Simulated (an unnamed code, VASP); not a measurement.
**PbS: VASP beside the unnamed code**

```
Pb S
1.0
     2.11266    1.21975    3.45192
    -2.11266    1.21975    3.45192
     0.00000   -2.43949    3.45192
Pb S
1 1
Cartesian
  0.0000 0.0000 10.1545
  0.0000 0.0000 4.9193
```

Alike in both runs: task single point; functional PBE; k mesh 9 × 9 × 9; occupations gaussian, width 0.05 eV; no spin polarisation.

|  | VASP | unnamed code |
| --- | --- | --- |
| version | VASP 6.6.1 | unnamed code |
| potentials or method | VASP PAW PBE potentials, release 64 (Pb_d, S) | scalar-relativistic, plane waves, PAW |
| plane-wave cutoff (eV) | 520 | 420 |
| valence electrons in the cell | 20 | 20 |

|  | VASP | unnamed code | unnamed code less VASP |
| --- | --- | --- | --- |
| rms of the force components (eV/Å) | 0.012 | 0.012 | -0.0004 |

Atom by atom the forces differ by 0.000 eV/Å (rms over components).

Spin-orbit coupling is off throughout.

Run times:

- unnamed code: 4.6 s of wall time on 1 thread of an Intel Xeon Platinum 8488C (Sapphire Rapids), started by `dft run input.yaml --threads 1 --pin off --max-ram 2560MiB --backend cpu --events-out ev --progress --plain --runs-dir out`.

Each run was timed once on a shared host, so it is rough. A run may also have computed things that aren't shown. The unnamed code was a development build. These times show the scale of the cost.
